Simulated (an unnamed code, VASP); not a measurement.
Two plane-wave programs on SiGe2C2

The input INCAR:

```
SYSTEM = SiGe2C2
PREC = Accurate
ENCUT = 600
EDIFF = 1E-7
ISMEAR = 0
SIGMA = 0.1
LREAL = .FALSE.
LASPH = .TRUE.
NELM = 100
ALGO = Fast
ISIF = 3
LWAVE = .FALSE.
LCHARG = .FALSE.
GGA = PE
IBRION = 2
NSW = 100
EDIFFG = -0.01
```

Contents of KPOINTS:

```
regular mesh
0
G
  16 16 4
  0 0 0
```

The input POSCAR:

```
SiGe2C2
1.0
    1.2905469480     -2.7269097635      0.0000000000
    1.2905469480      2.7269097635      0.0000000000
    0.0000000000      0.0000000000     13.0537495270
Si Ge C
1 2 2
Direct
    0.0000000000      0.0000000000      0.5000000000
    0.0000000000      0.0000000000      0.3032577056
    0.0000000000      0.0000000000      0.6967422944
    0.0000000000      0.5000000000      0.0000000000
    0.5000000000      0.0000000000      0.0000000000
```

Input for the unnamed code:

```yaml
crystal:
  lattice:
    - [1.290546948, -2.7269097635, 0.0]
    - [1.290546948, 2.7269097635, 0.0]
    - [0.0, 0.0, 13.053749527]
  atoms:
    - { symbol: Si, position: [0.0, 0.0, 0.5] }
    - { symbol: Ge, position: [0.0, 0.0, 0.3032577056] }
    - { symbol: Ge, position: [0.0, 0.0, 0.6967422944] }
    - { symbol: C, position: [0.0, 0.5, 0.0] }
    - { symbol: C, position: [0.5, 0.0, 0.0] }
basis:
  ecutwfc: 420
kpoints:
  mp_grid: { grid: [16, 16, 4] }
hamiltonian:
  xc: pbe
scf:
  occupations: { method: gaussian, width: 0.1 }
output:
  forces: true
  stress: true
  eigenvalues: true
  write_density: true
  write_potential: true
  elf: true
  volumetric_format: npy
relax:
  adjacent_minimum: "off"
  f_tol: 0.01
  max_steps: 80
  cell: { stress_tol: 0.05 }
```

Alike in both runs: task relaxation of cell and atoms; functional PBE; k mesh 16 × 16 × 4; occupations gaussian, width 0.1 eV; no spin polarisation.

```csv
,VASP,unnamed code
version,VASP 6.6.1,unnamed code
potentials or method,"VASP PAW PBE potentials, release 64 (Si, Ge_d, C)","scalar-relativistic, plane waves, PAW"
plane-wave cutoff (eV),600,420
valence electrons in the cell,40,40
```

The unnamed code gave:

```
gap on the k mesh at the Fermi level, each at its own relaxed structure (eV)  : none
relaxed volume (Å³/atom)                                                      : 18.38
relaxed length of the cell vector where the two differ most in proportion (Å) : 3.017
```

Q: Estimate VASP's values.

A: gap on the k mesh at the Fermi level, each at its own relaxed structure (eV): none; relaxed volume (Å³/atom): 18.36; relaxed length of the cell vector where the two differ most in proportion (Å): 3.016.

A gap of «none» marks a metal or a gap that the smearing closes.

Run times:

|  | unnamed code | VASP |
| --- | --- | --- |
| wall time | 44 s | not given |
| run on | 1 thread | 1 core |
| processor | AMD EPYC 7R43 (Zen 3) | virtual AMD Turin |
| launch command | `dft run input.yaml --threads 1 --pin off --max-ram 2560MiB --backend cpu --events-out ev --progress --plain --runs-dir out` | `mpirun -np 1 vasp_std > vasp.out` |

Each run was timed once on a host shared with other jobs, which can slow it. The unnamed code's time covers its whole relaxation, of 2 steps. The unnamed code was a development build.
